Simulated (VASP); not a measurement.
Here is a VASP 6.6.1 calculation.

File INCAR:

```
PREC     = Accurate       # precision mode
ENCUT    = 520            # plane-wave cutoff, eV
EDIFF    = 1E-7           # SCF threshold, eV
ISMEAR   = 0              # smearing method
SIGMA    = 0.1            # smearing width, eV
LREAL    = False          # projectors in reciprocal space
LASPH    = True           # aspherical terms in the spheres
NELM     = 150            # most SCF steps
ALGO     = Fast           # electronic algorithm
ISIF     = 2              # what is computed and relaxed
LWAVE    = False          # write WAVECAR
LCHARG   = False          # write CHGCAR
ISPIN    = 2              # spin polarisation
MAGMOM   = 0 0 0 0 0 0 0.2 0.2 0.2 0.2 # initial moments
LORBIT   = 11             # projections on sites
LMAXMIX  = 4              # l up to which the mixer works
GGA      = PE             # functional
NBANDS   = 68             # bands
```

The input KPOINTS:

```
regular mesh
0
Gamma
  6 6 1
```

The input POSCAR:

```
Cu3Ni2
1.0
    2.5182268000      0.0000000000      0.0000000000
   -1.2591134000      2.1808484000      0.0000000000
    0.0000000000      0.0000000000     20.8610172000
Cu Ni
6 4
Direct
    0.3333333000      0.6666667000      0.9490470000
    0.3333333000      0.6666667000      0.5509530000
    0.3333333000      0.6666667000      0.7500000000
    0.6666667000      0.3333333000      0.0509530000
    0.6666667000      0.3333333000      0.2500000000
    0.6666667000      0.3333333000      0.4490470000
    0.3333333000      0.6666667000      0.1503410000
    0.3333333000      0.6666667000      0.3496590000
    0.6666667000      0.3333333000      0.6503410000
    0.6666667000      0.3333333000      0.8496590000
```

Potentials or basis: VASP PAW PBE potentials, release 64 (Cu, Ni).

Run with:

```console
$ cat potpaw_PBE.64/Cu/POTCAR potpaw_PBE.64/Ni/POTCAR > POTCAR
$ mpirun -np 1 vasp_std > vasp.out
```

Question: What does it give for the band gap on the k mesh?

Answer: Zero (filled and empty bands overlap).

Question: Predict the pressure.

Answer: 0.2 GPa.

Question: Estimate the largest force.

Answer: 0.110 eV/Å.

Forces on the atoms (eV/Å):
```
Cu   0.000  0.000 -0.110
Cu   0.000  0.000  0.110
Cu   0.000  0.000  0.000
Cu   0.000  0.000  0.110
Cu   0.000  0.000  0.000
Cu   0.000  0.000 -0.110
Ni   0.000  0.000 -0.048
Ni   0.000  0.000  0.048
Ni   0.000  0.000 -0.048
Ni   0.000  0.000  0.048
```

Caveat: the k points lie up to 0.48 Å⁻¹ apart, too coarse for converged energies and pressures of a metal.

The PBE single point behind this (10 atoms in its input) took 9.5 min (wall time) on one MPI rank of AMD EPYC 7571. The host was shared, so the time is rough.
